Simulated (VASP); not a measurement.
In13Se11 (a cell with a defect): single point with PBEsol

The system is In13Se11 (a cell with a defect).

```
CELL_PARAMETERS angstrom
-3.97370 6.88264 0.00000
-11.92109 0.00000 0.00000
-1.98685 1.14711 8.12982
ATOMIC_POSITIONS crystal
In 0.41719 0.31145 0.33485
In 0.49437 0.31629 0.98712
In 0.42518 0.65069 0.32798
In 0.50504 0.65052 0.99272
In 0.26412 0.49101 0.72257
In 0.42920 0.96982 0.34980
In 0.51232 0.98459 0.00871
In 0.95426 0.29882 0.33753
In 0.04998 0.35671 0.99666
In 0.91490 0.63476 0.35448
In 0.98421 0.63091 0.01418
In 0.92177 0.98344 0.34000
In 0.02047 0.98908 0.99966
Se 0.20842 0.12511 0.85171
Se 0.06919 0.06307 0.51231
Se 0.07463 0.40033 0.53293
Se 0.18600 0.76681 0.85653
Se 0.06203 0.73744 0.49424
Se 0.71824 0.10236 0.83865
Se 0.56420 0.07099 0.50366
Se 0.71925 0.43181 0.86721
Se 0.58390 0.40355 0.47658
Se 0.69451 0.78230 0.84061
Se 0.55414 0.73088 0.51558
```

```
Program             : VASP 6.6.1
Task                : single point
Functional          : PBEsol
Potentials or basis : VASP PAW PBE potentials, release 64 (In_d, Se)
Cutoff              : 400 eV
k mesh              : 1 × 1 × 1, shifted
Occupations         : gaussian, width 0.01 eV
Spin                : collinear spin
Starting moments    : [0.03, 0.07, 0.0, 0.0, 0.06, 0.0, 0.0, 0.01, 0.02, 0.0, 0.03, 0.01, 0.01, 0.05, 0.0, 0.02, 0.04, 0.02, 0.06, 0.02, 0.02, 0.03, 0.03, 0.0] μB
Fixed moment        : 1 μB
```

```json
{
  "Pressure": "0.5 GPa",
  "Largest force": "0.041 eV/Å",
  "Net moment": "1.00 μB per cell",
  "Site moments": "In +0.04, +0.10, -0.00, +0.08, +0.00, +0.01, +0.03 (each value once); Se +0.05, -0.00, +0.01, +0.03, +0.02, +0.00 (each value once) μB",
  "Valence electrons inside the program's atomic spheres": "In 11.39, 11.40, 11.43, 11.44, 11.35, 11.42, 11.41, 11.38 (each value once); Se 3.79, 3.82, 3.80, 3.81, 3.84 (each value once)"
}
```

Forces in eV/Å, atoms in the order of the input:
```
In   0.005 -0.007 -0.033
In   0.000 -0.005  0.029
In  -0.005  0.002 -0.025
In  -0.003 -0.004  0.025
In  -0.019  0.005  0.009
In   0.000  0.002 -0.021
In   0.007  0.004  0.022
In  -0.007  0.012 -0.024
In  -0.009  0.012  0.015
In   0.003 -0.003 -0.040
In   0.018  0.004  0.037
In   0.005  0.007 -0.019
In   0.004 -0.006  0.009
Se  -0.012  0.003 -0.018
Se   0.001 -0.009  0.019
Se   0.011  0.005  0.021
Se  -0.010 -0.002 -0.015
Se   0.009 -0.010  0.018
Se  -0.016  0.018 -0.015
Se   0.019 -0.008  0.023
Se   0.025 -0.005 -0.022
Se  -0.003  0.000  0.013
Se  -0.026 -0.013 -0.022
Se   0.004 -0.002  0.013
```

Stress tensor (GPa, compression positive):
```
-0.22 -0.01  1.14
-0.01  1.28  0.33
 1.14  0.33  0.54
```

Wall time 5.6 min on 1 thread of Oxide Virtual Turin-like Processor, with other jobs on the host, peak memory 0.69 GiB.

Caveat: the k points lie up to 0.83 Å⁻¹ apart, too coarse for converged energies, forces and pressures; the PAW data sets were made with another functional, which shifts forces and pressure a little; the total moment is fixed, so each spin has its own Fermi level and the state may be an excited one.
